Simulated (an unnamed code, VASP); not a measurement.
# Sn3PbO4: VASP beside the unnamed code

```xyz
8
Lattice="5.5187 0.0000 0.0000 0.0000 5.5187 0.0000 0.0000 0.0000 4.9730" Properties=species:S:1:pos:R:3 pbc="T T T"
Sn    0.0000    2.7594    1.1781
Sn    2.7594    0.0000    1.1781
Sn    0.0000    0.0000    3.7949
Pb    2.7594    2.7594    3.7949
O     4.1390    1.3797    0.0000
O     1.3797    4.1390    0.0000
O     4.1390    4.1390    0.0000
O     1.3797    1.3797    0.0000
```

Alike in both runs: task relaxation of cell and atoms; functional PBE; k mesh 4 × 4 × 4; occupations gaussian, width 0.1 eV; no spin polarisation.

|  | VASP | unnamed code |
| --- | --- | --- |
| version | VASP 6.6.1 | unnamed code |
| potentials or method | VASP PAW PBE potentials, release 64 (Sn_d, Pb_d, O) | scalar-relativistic, plane waves, PAW |
| plane-wave cutoff (eV) | 600 | 420 |
| valence electrons in the cell | 80 | 80 |

|  | VASP | unnamed code | unnamed code less VASP |
| --- | --- | --- | --- |
| gap on the k mesh at the Fermi level, each at its own relaxed structure (eV) | 0.66 | 0.65 | -0.006 |
| relaxed volume (Å³/atom) | 19.64 | 19.57 | -0.068 |
| relaxed length of the cell vector where the two differ most in proportion (Å) | 5.153 | 5.115 | -0.0373 |

Neither program's run includes spin-orbit coupling.

Cost of the runs:

|  | VASP | unnamed code |
| --- | --- | --- |
| wall time | not given | 62 s |
| run on | 1 core | 1 thread |
| processor | Intel Xeon 6975P-C (Granite Rapids) | Arm Neoverse V2 |
| launch command | `mpirun -np 1 vasp_std > vasp.out` | `dft run input.yaml --threads 1 --pin off --max-ram 2560MiB --backend cpu --events-out ev --progress --plain --runs-dir out` |

Each run was timed once on a shared host, so it is rough. The unnamed code's time covers its whole relaxation, of 5 steps. The unnamed code was a development build. These times show the scale of the cost.
